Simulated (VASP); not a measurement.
# KI in VASP: further runs

The runs below take KI through single point, with r2SCAN, PBE.

Program: VASP 6.6.1. These are calculated values, not measurements. Logs are shortened: lines on timing, memory, paths and dates and some standing lists are left out, and cuts for length are marked.

## (1) The cell of the first run

Symmetry: F-43m, No. 216, cubic system. Conventional cell: a = 7.967 Å, b = 7.967 Å, c = 7.967 Å, α = 90.00°, β = 90.00°, γ = 90.00°. Within 4.5 Å of K (site symmetry -43m) lie 4 I at 3.45 Å. Within 4.5 Å of I (site symmetry -43m) lie 4 K at 3.45 Å.

## (2) Single point, r2SCAN (strain +0.4%)

POSCAR reads:

```
KI
1.0
    0.0000000000      3.9833441847      3.9833441847
    3.9833441847      0.0000000000      3.9833441847
    3.9833441847      3.9833441847      0.0000000000
K I
1 1
Direct
    0.0000000000      0.0000000000      0.0000000000
    0.2500000000      0.2500000000      0.2500000000
```

INCAR.step1 reads:

```
SYSTEM = KI
PREC = Accurate
ENCUT = 520
ISMEAR = 0
SIGMA = 0.01
LREAL = .False.
LASPH = .True.
NELM = 80
NBANDS = 15
GGA = PE
ALGO = Normal
EDIFF = 1E-4
LWAVE = .True.
LCHARG = .False.
```

INCAR.step2 reads:

```
SYSTEM = KI
PREC = Accurate
ENCUT = 520
EDIFF = 1E-6
ISMEAR = 0
SIGMA = 0.01
LREAL = .False.
LASPH = .True.
NELM = 80
ALGO = Normal
ISIF = 2
LWAVE = .False.
LCHARG = .True.
METAGGA = R2SCAN
LMIXTAU = .True.
LELF = .True.
LVHAR = .True.
NBANDS = 15
ISTART = 1
```

KPOINTS reads:

```
regular mesh
0
Gamma
  6 6 6
  0 0 0
```

Potentials or basis: VASP PAW PBE potentials, release 64 (K_sv, I).

On the command line:

```bash
> cat potpaw_PBE.64/K_sv/POTCAR potpaw_PBE.64/I/POTCAR > POTCAR
> cp INCAR.step1 INCAR
> mpirun -np 1 vasp_std > vasp.out
> cp INCAR.step2 INCAR
> mpirun -np 1 vasp_std > vasp.out
```

OUTCAR:

```text
SYSTEM = KI
   PREC = Accurate
   ENCUT = 520
   EDIFF = 1E-6
   ISMEAR = 0
   LREAL = .False.
   LASPH = .True.
   NELM = 80
   ISIF = 2
   METAGGA = R2SCAN
   ISTART = 1

 ion  position               nearest neighbor table
   1  0.000  0.000  0.000-   2 3.45   2 3.45   2 3.45   2 3.45
   2  0.250  0.250  0.250-   1 3.45   1 3.45   1 3.45   1 3.45

  LATTYP: Found a face centered cubic cell.
 ALAT       =     7.9666883694

  Lattice vectors:

 A1 = (   0.0000000000,   3.9833441847,   3.9833441847)
 A2 = (   3.9833441847,   0.0000000000,   3.9833441847)
 A3 = (   3.9833441847,   3.9833441847,   0.0000000000)

Analysis of symmetry for initial positions (statically):
=====================================================================
 Subroutine PRICEL returns:
 Original cell was already a primitive cell.

 Routine SETGRP: Setting up the symmetry group for a
 face centered cubic supercell.

 Subroutine GETGRP returns: Found 24 space group operations
 (whereof 24 operations were pure point group operations)
 out of a pool of 48 trial point group operations.

The static configuration has the point symmetry T_d .

Analysis of symmetry for dynamics (positions and initial velocities):
=====================================================================
 Subroutine PRICEL returns:
 Original cell was already a primitive cell.

 Routine SETGRP: Setting up the symmetry group for a
 face centered cubic supercell.

 Subroutine GETGRP returns: Found 24 space group operations
 (whereof 24 operations were pure point group operations)
 out of a pool of 48 trial point group operations.

The dynamic configuration has the point symmetry T_d .

 Subroutine INISYM returns: Found 24 space group operations
 (whereof 24 operations are pure point group operations),
 and found     1 'primitive' translations

----------------------------------------------------------------------------------------

                                     Primitive cell

  volume of cell :     126.4077

  direct lattice vectors                    reciprocal lattice vectors
     0.000000000  3.983344185  3.983344185    -0.125522671  0.125522671  0.125522671
     3.983344185  0.000000000  3.983344185     0.125522671 -0.125522671  0.125522671
     3.983344185  3.983344185  0.000000000     0.125522671  0.125522671 -0.125522671

  length of vectors
     5.633299370  5.633299370  5.633299370     0.217411643  0.217411643  0.217411643

  position of ions in fractional coordinates (direct lattice)
     0.000000000  0.000000000  0.000000000
[... 80 lines left out ...]
   NELECT =      16.0000    total number of electrons
   NUPDOWN=      -1.0000    fix difference up-down
   EMIN   =  10.00;   EMAX   =-10.00  energy-range for DOS
   EFERMI =   0.00;   METHOD = LEGACY
   ISMEAR =     0;   SIGMA  =   0.01  broadening in eV -4-tet -1-fermi 0-gaus
   EFERMI_NEDOS =   21; number of points for ismear=-14 and -15
   IALGO  =     38    algorithm
   IMIX   =      4    mixing-type and parameters
     AMIX     =   0.40;   BMIX     =  1.00
     AMIX_MAG =   1.60;   BMIX_MAG =  1.00
  volume/ion in A,a.u.               =      63.20       426.52
  Fermi-wavevector in a.u.,A,eV,Ry     =   0.821972  1.553302  9.192611  0.675638
  Thomas-Fermi vector in A             =   1.933225
   LORBIT       =      0    0 simple, 1 ext, 2 COOP (PROOUT), +10 PAW based schemes
   METAGGA = R2SCAN    functional components
   LHFCALC =     F    Hartree Fock is set to
   AEXX    =    0.0000 exact exchange contribution
   IVDW    =     0    specifies the selected vdW correction
   LEPSILON=     F    determine dielectric tensor
   LRPA    =     F    only Hartree local field effects (RPA)
 non-spin polarized calculation
 Gauss-broadening in eV      SIGMA  =   0.01
  energy-cutoff  :      520.00
  volume of cell :      126.41
 maximum number of plane-waves:      3479
 NGX is ok and might be reduce to    42

 number of electron      16.0000002 magnetization

 Free energy of the ion-electron system (eV)
  ---------------------------------------------------
  ext. energy  EPLUGINS =         0.00000000
  ---------------------------------------------------
  free energy    TOTEN  =       -33.71352079 eV

  energy without entropy =      -33.71352079  energy(sigma->0) =      -33.71352079

 E-fermi :  -2.4295     XC(G=0):  -5.9165

 val. band max:       -2.5459230889   @ k =  -0.1667   0.1667   0.0000
 cond. band min:       1.9051385033   @ k =   0.0000   0.0000   0.0000
 fundamental gap:      4.4510615922
 Fermi energy:        -2.4295366341

 k-point     1 :       0.0000    0.0000    0.0000
  band No.  band energies     occupation
      1     -32.2188      2.00000
      2     -14.9360      2.00000
      3     -14.9360      2.00000
      4     -14.9360      2.00000
      5     -12.8564      2.00000
      6      -2.5480      2.00000
      7      -2.5480      2.00000
      8      -2.5480      2.00000
      9       1.9051      0.00000
     10       5.6317      0.00000
     11       5.6317      0.00000
     12       6.2437      0.00000
     13       6.2437      0.00000
     14       6.2437      0.00000
[... 257 lines left out ...]
      2     -14.9992      2.00000
      3     -14.9444      2.00000
      4     -14.9428      2.00000
      5     -12.7301      2.00000
      6      -2.9140      2.00000
      7      -2.7117      2.00000
      8      -2.6162      2.00000
      9       3.3724      0.00000
     10       4.4139      0.00000
     11       5.7529      0.00000
     12       5.8500      0.00000
     13       6.5586      0.00000
     14       7.0067      0.00000
     15       7.3013      0.00000

------------------------ aborting loop because EDIFF is reached ----------------------------------------

  FORCE on cell =-STRESS in cart. coord.  units (eV):
  Direction    XX          YY          ZZ          XY          YZ          ZX
  --------------------------------------------------------------------------------------
  -------------------------------------------------------------------------------------
  Total       -0.0777577     -0.0777577     -0.0777577     -0.0000000      0.0000000      0.0000000
  in kB       -0.9855539     -0.9855539     -0.9855539     -0.0000000      0.0000000      0.0000000
  external PRESSURE =      -0.9855539 kB  Pullay stress =       0.0000000 kB

 VOLUME and BASIS-vectors are now :
 -----------------------------------------------------------------------------
  energy-cutoff  :      520.00
  volume of cell :      126.41
      direct lattice vectors                 reciprocal lattice vectors
     0.000000000  3.983344185  3.983344185    -0.125522671  0.125522671  0.125522671
     3.983344185  0.000000000  3.983344185     0.125522671 -0.125522671  0.125522671
     3.983344185  3.983344185  0.000000000     0.125522671  0.125522671 -0.125522671

 POSITION                                       TOTAL-FORCE (eV/Angst)
 -----------------------------------------------------------------------------------
      0.00000      0.00000      0.00000        -0.000000     -0.000000      0.000000
      1.99167      1.99167      1.99167         0.000000      0.000000     -0.000000
 -----------------------------------------------------------------------------------
    total drift:                               -0.000000     -0.000000     -0.000000

  FREE ENERGIE OF THE ION-ELECTRON SYSTEM (eV)
  ---------------------------------------------------
  free  energy   TOTEN  =       -33.7135207899 eV

  energy  without entropy=      -33.7135207899  energy(sigma->0) =      -33.71352079
```

OSZICAR.step1:

```text
N       E                     dE             d eps       ncg     rms          rms(c)
DAV:   1     0.924688256201E+02    0.92469E+02   -0.60113E+03   480   0.856E+02
DAV:   2     0.195908249589E+01   -0.90510E+02   -0.84242E+02   599   0.198E+02
DAV:   3    -0.510205821422E+01   -0.70611E+01   -0.70270E+01   655   0.491E+01
DAV:   4    -0.557205668502E+01   -0.47000E+00   -0.46981E+00   882   0.107E+01
DAV:   5    -0.557312951467E+01   -0.10728E-02   -0.10728E-02   648   0.620E-01    0.288E+00
DAV:   6    -0.539176977905E+01    0.18136E+00   -0.20611E-01   634   0.212E+00    0.212E+00
DAV:   7    -0.536761683041E+01    0.24153E-01   -0.21629E-01   676   0.190E+00    0.930E-01
DAV:   8    -0.538395413490E+01   -0.16337E-01   -0.22891E-02   589   0.825E-01    0.151E-01
DAV:   9    -0.538650081923E+01   -0.25467E-02   -0.39982E-03   529   0.273E-01    0.107E-01
DAV:  10    -0.538734517071E+01   -0.84435E-03   -0.56436E-04   503   0.141E-01    0.243E-02
DAV:  11    -0.538745112908E+01   -0.10596E-03   -0.14715E-04   555   0.632E-02    0.227E-02
DAV:  12    -0.538747521712E+01   -0.24088E-04   -0.23619E-05   366   0.341E-02
   1 F= -.53874752E+01 E0= -.53874752E+01  d E =-.509124E-41
```

Run time: 2 min. Hardware: 1 thread of Intel Xeon Platinum 8259CL at 2.50GHz (Skylake/Cascade Lake), shared host; peak memory 0.29 GiB.

Results:

| Item | Value |
| --- | --- |
| Free energy | -33.7135 eV |
| Pressure | -0.1 GPa |
| Band gap on the k mesh | 4.45 eV |

Caveat: the cell differs from its parent crystal (strain +0.4%); the structure was generated, so it needn't be the stable form of KI; the PAW data sets were made with another functional, which shifts forces and pressure a little; spin-orbit coupling is left out, which moves the levels of the heavy elements.

## (3) Single point, PBE (uniaxial z strain -1.5%)

INCAR reads:

```
PREC = Accurate
ENCUT = 520
EDIFF = 1E-7
ISMEAR = -1
SIGMA = 0.02
LREAL = False
LASPH = True
NELM = 100
ALGO = Normal
ISIF = 2
LWAVE = False
LCHARG = False
GGA = PE
NBANDS = 15
```

KPOINTS reads:

```
Automatic mesh
0
Gamma
  6 6 6
```

POSCAR reads:

```
KI
1.0
    0.0000000000      3.9658942500      3.9052160680
    3.9658942500      0.0000000000      3.9052160680
    3.9658942500      3.9658942500      0.0000000000
K I
1 1
Direct
    0.0000000000      0.0000000000      0.0000000000
    0.2500000000      0.2500000000      0.2500000000
```

Potentials or basis: VASP PAW PBE potentials, release 64 (K_sv, I).

On the command line:

```bash
> cat potpaw_PBE.64/K_sv/POTCAR potpaw_PBE.64/I/POTCAR > POTCAR
> mpirun -np 1 vasp_std > vasp.out
```

Wall time 58 s (1 thread of Intel Xeon Platinum 8259CL at 2.50GHz (Skylake/Cascade Lake), shared host); peak memory 0.28 GiB.

The run converged. Its results:

| Quantity | Value |
| --- | --- |
| Free energy | -5.3830 eV |
| Pressure | 0.3 GPa |
| Band gap on the k mesh | 3.95 eV |

Levels at points of the mesh, in eV from the valence-band top:
| k point | band 6 | band 7 | band 8 | band 9 | band 10 | band 11 |
| --- | --- | --- | --- | --- | --- | --- |
| (0.00, 0.00, 0.00) | -0.01 | -0.01 | 0.00 | 3.95 | 7.51 | 7.60 |
| (0.50, 0.00, 0.00) | -0.48 | -0.02 | 0.00 | 5.69 | 6.54 | 7.10 |
| (0.50, 0.50, 0.00) | -0.49 | -0.07 | -0.07 | 5.30 | 6.25 | 8.05 |
| (0.50, 0.00, 0.50) | -0.50 | -0.06 | -0.06 | 5.28 | 6.27 | 7.96 |

Caveat: the cell differs from its parent crystal (uniaxial z strain -1.5%); the structure was generated, so it needn't be the stable form of KI; spin-orbit coupling is left out, which moves the levels of the heavy elements. A k mesh can miss the band edges.

## (4) Single point, r2SCAN (uniaxial z strain -1.5%)

POSCAR is that of step 3.

INCAR.step1 reads:

```
  ALGO = Normal
  EDIFF = 1E-4
  ENCUT = 520
  GGA = PE
  ISMEAR = 0
  LASPH = T
  LCHARG = F
  LREAL = F
  LWAVE = T
  NBANDS = 15
  NELM = 60
  PREC = Accurate
  SIGMA = 0.01
```

INCAR.step2 reads:

```
  ALGO = Normal
  EDIFF = 1E-6
  ENCUT = 520
  ISIF = 2
  ISMEAR = 0
  ISTART = 1
  LASPH = T
  LCHARG = F
  LMIXTAU = T
  LREAL = F
  LWAVE = F
  METAGGA = R2SCAN
  NBANDS = 15
  NELM = 60
  PREC = Accurate
  SIGMA = 0.01
```

KPOINTS reads:

```
k-points
0
Gamma
  6 6 6
```

On the command line:

```bash
> cat potpaw_PBE.64/K_sv/POTCAR potpaw_PBE.64/I/POTCAR > POTCAR
> cp INCAR.step1 INCAR
> mpirun -np 1 vasp_std > vasp.out
> cp INCAR.step2 INCAR
> mpirun -np 1 vasp_std > vasp.out
```

It took 3.3 min on 1 thread of Intel Xeon Platinum 8259CL at 2.50GHz (Skylake/Cascade Lake), shared host; peak memory 0.31 GiB.

It converged, with:

```yaml
Free_energy: -33.7128 eV
Pressure: 0.1 GPa
Band_gap_on_the_k_mesh: 4.49 eV
```

Levels at points of the mesh, in eV from the valence-band top:
| k point | band 4 | band 5 | band 6 | band 7 | band 8 | band 9 | band 10 | band 11 | band 12 | band 13 |
| --- | --- | --- | --- | --- | --- | --- | --- | --- | --- | --- |
| (0.00, 0.00, 0.00) | -12.33 | -10.33 | -0.01 | -0.01 | 0.00 | 4.49 | 8.15 | 8.26 | 8.84 | 8.84 |
| (0.50, 0.00, 0.00) | -12.33 | -10.22 | -0.47 | -0.02 | 0.00 | 6.31 | 7.00 | 7.69 | 7.76 | 9.18 |
| (0.50, 0.50, 0.00) | -12.33 | -10.18 | -0.48 | -0.08 | -0.08 | 5.70 | 6.84 | 8.89 | 9.10 | 9.10 |
| (0.50, 0.00, 0.50) | -12.33 | -10.18 | -0.49 | -0.06 | -0.06 | 5.68 | 6.85 | 8.79 | 9.08 | 9.13 |

Caveat: the cell differs from its parent crystal (uniaxial z strain -1.5%); the structure was generated, so it needn't be the stable form of KI; the PAW data sets were made with another functional, which shifts forces and pressure a little; spin-orbit coupling is left out, which moves the levels of the heavy elements. A k mesh can miss the band edges.

## (5) Overview

| level | cell | smearing | gap on the mesh (eV) | pressure (GPa) |
| --- | --- | --- | --- | --- |
| r2SCAN | a = 5.633 Å, angles 60.0°, 2 atoms | gaussian 0.01 eV | 4.45 | -0.1 |
| PBE | a = 5.566, b = 5.566, c = 5.609 Å, angles 59.7, 59.7, 60.5°, 2 atoms | fermi-dirac 0.02 eV | 3.95 | 0.3 |
| r2SCAN | a = 5.566, b = 5.566, c = 5.609 Å, angles 59.7, 59.7, 60.5°, 2 atoms | gaussian 0.01 eV | 4.49 | 0.1 |

Alike in all rows: task single point; potentials or basis VASP PAW PBE potentials, release 64 (K_sv, I); no spin polarisation; k mesh 6 × 6 × 6; cutoff (eV) 520.

Caveats: the structure was generated, so it needn't be the stable form of KI; spin-orbit coupling is left out, which moves the levels of the heavy elements; the PAW data sets were made with another functional, which shifts forces and pressure a little (at least some runs).

Total energies depend on the potentials used, so only differences within one code and one set of settings carry meaning.
